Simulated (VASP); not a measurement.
# Mg2NCl (P1) in VASP: notebook

The runs below take Mg2NCl through single point, with PBE.

All numbers are computed with VASP 6.6.1; they aren't measurements. Logs are shortened: lines on timing, memory, paths and dates and some standing lists are left out, and cuts for length are marked.

## 1. The cell of the first run

The typed cell holds 16 atoms: a = 6.703 Å, b = 6.703 Å, c = 7.188 Å, α = 62.21°, β = 62.21°, γ = 60.00°.

## 2. Single point, PBE (dynamics (npt langevin) at 1800 K, volume x 1.06, from the last frame before)

Contents of INCAR:

```
SYSTEM = Mg2NCl
ALGO = Normal
EDIFF = 1E-6
ENCUT = 520
GGA = PE
ISIF = 2
ISMEAR = -1
LASPH = .TRUE.
LCHARG = .TRUE.
LELF = .TRUE.
LREAL = Auto
LVHAR = .TRUE.
LWAVE = .FALSE.
NBANDS = 46
NELM = 80
PREC = Accurate
SIGMA = 0.1551
```

Contents of KPOINTS:

```
Automatic mesh
0
Gamma
  2 2 2
  0.5 0.5 0.5
```

Contents of POSCAR:

```
Mg2NCl
1.0
    3.3516140000     -5.8051650000      0.0000000000
   -3.3516140000     -5.8051650000      0.0000000000
    0.0000000000     -3.8701100000     -6.0577060000
Mg N Cl
8 4 4
Direct
    0.7591639248      0.6746097368      0.3372225394
    0.2440049065      0.6617728834      0.3553533301
    0.7167534177      0.1783146237      0.3477752139
    0.2753654144      0.1813125193      0.3569999931
    0.2463362358      0.2778983429      0.6800552883
    0.8764288039      0.2177694237      0.6663032178
    0.3150869097      0.7555979590      0.6722828741
    0.8069639707      0.7855062491      0.6457588070
    0.0017142682     -0.0156585558      0.4652043199
    0.4918962672     -0.0426432114      0.5381826058
    0.0148404947      0.4791102465      0.4890050788
    0.5071499455      0.5098364124      0.4999897651
    0.4648580551      0.4396561673      0.0283774089
   -0.0313009364      0.4699354828      0.0515574708
    0.4859226834     -0.0090818130     -0.0510871607
   -0.0079003363     -0.0391026167      0.0532909653
```

Potentials or basis: VASP PAW PBE potentials, release 64 (Mg, N, Cl).

Command:

```console
$ cat potpaw_PBE.64/Mg/POTCAR potpaw_PBE.64/N/POTCAR potpaw_PBE.64/Cl/POTCAR > POTCAR
$ mpirun -np 1 vasp_std > vasp.out
```

OUTCAR:

```text
SYSTEM = Mg2NCl
   EDIFF = 1E-6
   ENCUT = 520
   GGA = PE
   ISIF = 2
   ISMEAR = -1
   LASPH = .TRUE.
   LREAL = Auto
   NELM = 80
   PREC = Accurate

 ion  position               nearest neighbor table
   1  0.759  0.675  0.337-  11 2.00  12 2.06  10 2.37  14 2.47  16 2.58   7 2.81   8 2.83   6 2.86
                             2 3.27   3 3.28   4 3.33   4 3.39   2 3.44   3 3.44
   2  0.244  0.662  0.355-  12 2.04  11 2.05   9 2.20   5 2.54   8 2.67  16 2.75  13 2.78   7 2.91
                            15 3.03   4 3.12   3 3.21   1 3.27   1 3.44   3 3.50   4 3.60
   3  0.717  0.178  0.348-   9 2.01  10 2.18  12 2.41   8 2.50  16 2.56  14 2.70  13 2.85   5 2.91
                             4 2.92   6 3.10   2 3.21   1 3.28   1 3.44   2 3.50
   4  0.275  0.181  0.357-  10 1.95  11 2.16  13 2.40   9 2.42   6 2.54   5 2.59   7 2.67   3 2.92
                            14 3.01   2 3.12   1 3.33   1 3.39   2 3.60
   5  0.246  0.278  0.680-  11 2.07  10 2.30  12 2.42  15 2.52   2 2.54   4 2.59   6 2.75  14 2.90
                             3 2.91  16 2.94   8 3.19   7 3.32   7 3.43   8 3.55
   6  0.876  0.218  0.666-  11 2.00   9 2.22   4 2.54  12 2.67  16 2.74   5 2.75   1 2.86   7 3.02
                            13 3.07  15 3.07   3 3.10   8 3.23   8 3.53
   7  0.315  0.756  0.672-  10 1.87  12 2.05   9 2.56   4 2.67  13 2.69   1 2.81   2 2.91  16 3.01
                             6 3.02   8 3.31   5 3.32   8 3.40   5 3.43
   8  0.807  0.786  0.646-   9 1.93  10 2.16  11 2.29   3 2.50  15 2.60   2 2.67   1 2.83  14 3.01
                             5 3.19   6 3.23   7 3.31   7 3.40   6 3.53   5 3.55
   9  0.002  0.984  0.465-   8 1.93   3 2.01   2 2.20   6 2.22   4 2.42   7 2.56
  10  0.492  0.957  0.538-   7 1.87   4 1.95   8 2.16   3 2.18   5 2.30   1 2.37
  11  0.015  0.479  0.489-   6 2.00   1 2.00   2 2.05   5 2.07   4 2.16   8 2.29
  12  0.507  0.510  0.500-   2 2.04   7 2.05   1 2.06   3 2.41   5 2.42   6 2.67
  13  0.465  0.440  0.028-   4 2.40   7 2.69   2 2.78   3 2.85   6 3.07
  14  0.969  0.470  0.052-   1 2.47   3 2.70   5 2.90   4 3.01   8 3.01
  15  0.486  0.991  0.949-   5 2.52   8 2.60   2 3.03   6 3.07
  16  0.992  0.961  0.053-   3 2.56   1 2.58   6 2.74   2 2.75   5 2.94   7 3.01

  LATTYP: Found a trigonal (rhomboedric) cell.
 ALAT       =     7.1884321128
 COS(alpha) =     0.5652199221

  Lattice vectors:

 A1 = (  -3.3516140000,   1.9350550000,  -6.0577060000)
 A2 = (   3.3516140000,   1.9350550000,  -6.0577060000)
 A3 = (   0.0000000000,  -3.8701100000,  -6.0577060000)

Analysis of symmetry for initial positions (statically):
=====================================================================
 Subroutine PRICEL returns:
 Original cell was already a primitive cell.

 Routine SETGRP: Setting up the symmetry group for a
 trigonal (rhombohedral) supercell.

 Subroutine GETGRP returns: Found  1 space group operations
 (whereof  1 operations were pure point group operations)
 out of a pool of 12 trial point group operations.

The static configuration has the point symmetry C_1 .

Analysis of symmetry for dynamics (positions and initial velocities):
=====================================================================
 Subroutine PRICEL returns:
 Original cell was already a primitive cell.

 Routine SETGRP: Setting up the symmetry group for a
 trigonal (rhombohedral) supercell.

 Subroutine GETGRP returns: Found  1 space group operations
 (whereof  1 operations were pure point group operations)
 out of a pool of 12 trial point group operations.

The dynamic configuration has the point symmetry C_1 .

 Subroutine INISYM returns: Found  1 space group operations
 (whereof  1 operations are pure point group operations),
 and found     1 'primitive' translations

----------------------------------------------------------------------------------------

                                     Primitive cell

  volume of cell :     235.7256

  direct lattice vectors                    reciprocal lattice vectors
     3.351614000 -5.805165000  0.000000000     0.149181857 -0.086130196  0.055026331
    -3.351614000 -5.805165000  0.000000000    -0.149181857 -0.086130196  0.055026331
     0.000000000 -3.870110000 -6.057706000     0.000000000  0.000000000 -0.165078992

  length of vectors
     6.703227363  6.703227363  7.188431915     0.180835655  0.180835655  0.165078992

  position of ions in fractional coordinates (direct lattice)
     0.759163925  0.674609737  0.337222539
[... 43 lines left out ...]
 Generating k-lattice:

  Cartesian coordinates                     Fractional coordinates (reciprocal lattice)
     0.074590928 -0.043065098  0.027513165     0.500000000 -0.000000000  0.000000000
    -0.074590928 -0.043065098  0.027513165    -0.000000000  0.500000000  0.000000000
     0.000000000  0.000000000 -0.082539496     0.000000000  0.000000000  0.500000000

  Length of vectors
     0.090417828  0.090417828  0.082539496

  Shift w.r.t. Gamma in fractional coordinates (k-lattice)
     0.500000000  0.500000000  0.500000000

 Subroutine IBZKPT returns following result:
 ===========================================

 Found     12 irreducible k-points:

 Following reciprocal coordinates:
            Coordinates               Weight
  0.250000  0.250000  0.250000      2.000000
  0.000000  0.250000  0.000000      2.000000
 -0.250000  0.000000 -0.000000      2.000000
 -0.250000  0.250000  0.250000      2.000000
  0.500000  0.250000  0.000000      2.000000
 -0.250000  0.500000  0.000000      2.000000
 -0.250000  0.250000 -0.250000      2.000000
  0.500000  0.250000  0.500000      2.000000
 -0.250000  0.500000  0.500000      2.000000
 -0.250000 -0.250000  0.250000      2.000000
  0.000000 -0.250000  0.500000      2.000000
  0.250000  0.000000  0.500000      2.000000
   k-points           NKPTS =     12   k-points in BZ     NKDIM =     12   number of bands    NBANDS=     46
   number of dos      NEDOS =    301   number of ions     NIONS =     16
   total plane-waves  NPLWV = 135000
   dimension x,y,z NGX =    50 NGY =   50 NGZ =   54
   dimension x,y,z NGXF=   100 NGYF=  100 NGZF=  108
   ions per type =               8   4   4
   NGX,Y,Z   is equivalent  to a cutoff of  12.40, 12.40, 12.49 a.u.
   NGXF,Y,Z  is equivalent  to a cutoff of  24.80, 24.80, 24.98 a.u.
 SYSTEM =  Mg2NCl
   PREC   = accura    normal or accurate (medium, high low for compatibility)
   ISTART =      0    job   : 0-new  1-cont  2-samecut
   ICHARG =      2    charge: 1-file 2-atom 10-const
   ISPIN  =      1    spin polarized calculation?
   LNONCOLLINEAR =      F non collinear calculations
   LSORBIT =      F    spin-orbit coupling
   LASPH  =      T    aspherical Exc in radial PAW
   ENCUT  =  520.0 eV  38.22 Ry    6.18 a.u.  12.46 12.46 13.37*2*pi/ulx,y,z
   NELM   =     80;   NELMIN=  2; NELMDL= -5     # of ELM steps
   EDIFF  = 0.1E-05   stopping-criterion for ELM
   LREAL  =      T    real-space projection
   EDIFFG = 0.1E-04   stopping-criterion for IOM
   NSW    =      0    number of steps for IOM
   IBRION =     -1    ionic relax: 0-MD 1-quasi-New 2-CG
   NFREE  =      0    steps in history (QN), initial steepest desc. (CG)
   ISIF   =      2    stress and relaxation
   ISYM   =      2    0-nonsym 1-usesym 2-fastsym
   POTIM  = 0.5000    time-step for ionic-motion
   TEBEG  =    0.0;   TEEND  =   0.0 temperature during run
   PSTRESS=    0.0 pullay stress
   NELECT =      64.0000    total number of electrons
   NUPDOWN=      -1.0000    fix difference up-down
   EMIN   =  10.00;   EMAX   =-10.00  energy-range for DOS
   EFERMI =   0.00;   METHOD = LEGACY
   ISMEAR =    -1;   SIGMA  =   0.16  broadening in eV -4-tet -1-fermi 0-gaus
   EFERMI_NEDOS =   21; number of points for ismear=-14 and -15
   IALGO  =     38    algorithm
   IMIX   =      4    mixing-type and parameters
     AMIX     =   0.40;   BMIX     =  1.00
     AMIX_MAG =   1.60;   BMIX_MAG =  1.00
  volume/ion in A,a.u.               =      14.73        99.42
  Fermi-wavevector in a.u.,A,eV,Ry     =   1.060065  2.003233 15.289386  1.123738
  Thomas-Fermi vector in A             =   2.195433
   LORBIT       =      0    0 simple, 1 ext, 2 COOP (PROOUT), +10 PAW based schemes
   GGA     = PE    functional components
   LHFCALC =     F    Hartree Fock is set to
   AEXX    =    0.0000 exact exchange contribution
   IVDW    =     0    specifies the selected vdW correction
   LEPSILON=     F    determine dielectric tensor
   LRPA    =     F    only Hartree local field effects (RPA)
 non-spin polarized calculation
  energy-cutoff  :      520.00
  volume of cell :      235.73
 maximum number of plane-waves:      6346
 NGX is ok and might be reduce to    50
   NGX = 25   NGY = 25   NGZ = 27

 number of electron      63.9999999 magnetization

 Free energy of the ion-electron system (eV)
  ---------------------------------------------------
  ext. energy  EPLUGINS =         0.00000000
  ---------------------------------------------------
  free energy    TOTEN  =       -67.32902173 eV

  energy without entropy =      -67.32739548  energy(sigma->0) =      -67.32820861

 E-fermi :   4.9545     XC(G=0):  -9.7497

 val. band max:        3.8960938952   @ k =   0.2500   0.2500   0.2500
 cond. band min:       5.9789080347   @ k =   0.0000   0.2500   0.0000
 fundamental gap:      2.0828141395
 Fermi energy:         4.9545289009

 k-point     1 :       0.2500    0.2500    0.2500
  band No.  band energies     occupation
      1     -12.5104      2.00000
      2     -11.8770      2.00000
      3     -11.4606      2.00000
      4     -11.0898      2.00000
      5      -9.5656      2.00000
      6      -8.9062      2.00000
[... 553 lines left out ...]
     43      10.1808      0.00000
     44      10.5162      0.00000
 [bands above 44 left out]

------------------------ aborting loop because EDIFF is reached ----------------------------------------

  FORCE on cell =-STRESS in cart. coord.  units (eV):
  Direction    XX          YY          ZZ          XY          YZ          ZX
  --------------------------------------------------------------------------------------
  -------------------------------------------------------------------------------------
  Total        4.7748599      6.9517975      9.5815462     -1.2780670     -4.6615578     -2.8830210
  in kB       32.4537183     47.2499056     65.1237543     -8.6867524    -31.6836276    -19.5952873
  external PRESSURE =      48.2757927 kB  Pullay stress =       0.0000000 kB

 VOLUME and BASIS-vectors are now :
 -----------------------------------------------------------------------------
  energy-cutoff  :      520.00
  volume of cell :      235.73
      direct lattice vectors                 reciprocal lattice vectors
     3.351614000 -5.805165000  0.000000000     0.149181857 -0.086130196  0.055026331
    -3.351614000 -5.805165000  0.000000000    -0.149181857 -0.086130196  0.055026331
     0.000000000 -3.870110000 -6.057706000     0.000000000  0.000000000 -0.165078992

 POSITION                                       TOTAL-FORCE (eV/Angst)
 -----------------------------------------------------------------------------------
      0.28339     -9.62838     -2.04280        -0.840624      1.001745      0.201940
     -1.40020     -6.63345     -2.15263        -0.799073     -1.682331      1.696437
      1.80464     -6.54195     -2.10672        -1.387213     -1.437742      0.588644
      0.31523     -4.03272     -2.16260        -0.764268      2.058076      2.465962
     -0.10578     -5.67516     -4.11958         1.567389     -2.008222     -1.460031
      2.20757     -8.93067     -4.03627        -1.932436      2.908915     -0.529273
[... 8 lines left out ...]
     -1.69255    -12.24570     -5.74824         0.500892     -0.538194     -0.470572
      0.10458    -11.54371     -0.32282        -0.363071      0.626375      1.026830
 -----------------------------------------------------------------------------------
    total drift:                                0.000370     -0.000911     -0.002038

  FREE ENERGIE OF THE ION-ELECTRON SYSTEM (eV)
  ---------------------------------------------------
  free  energy   TOTEN  =       -67.3290217296 eV

  energy  without entropy=      -67.3273954840  energy(sigma->0) =      -67.32820861
```

Run time: 7.7 min. Hardware: 1 thread of AMD EPYC 7R13, shared host; peak memory 0.36 GiB.

What came out:

| Quantity | Value |
| --- | --- |
| Free energy | -67.3290 eV |
| Pressure | 4.8 GPa |
| Largest force | 3.532 eV/Å |
| Band gap on the k mesh | 2.08 eV, indirect (least direct gap 2.11 eV) |

Forces in eV/Å, atoms in the order of the input:
```
Mg  -0.841  1.002  0.202
Mg  -0.799 -1.682  1.696
Mg  -1.387 -1.438  0.589
Mg  -0.764  2.058  2.466
Mg   1.567 -2.008 -1.460
Mg  -1.932  2.909 -0.529
Mg   0.832  2.606 -1.024
Mg   0.002  1.511 -2.287
N    1.090 -2.695 -1.161
N    0.050 -2.674  1.493
N    0.961 -0.877 -1.520
N    0.884  1.690 -0.317
Cl   0.330 -0.897  0.173
Cl  -0.131  0.407  1.122
Cl   0.501 -0.538 -0.471
Cl  -0.363  0.626  1.027
```

Caveat: the k points lie up to 0.57 Å⁻¹ apart; forces of over 1 eV/Å act on the atoms, so gaps and moduli don't describe the material at rest. A k mesh can miss the band edges.

[end of part 1 of 2]
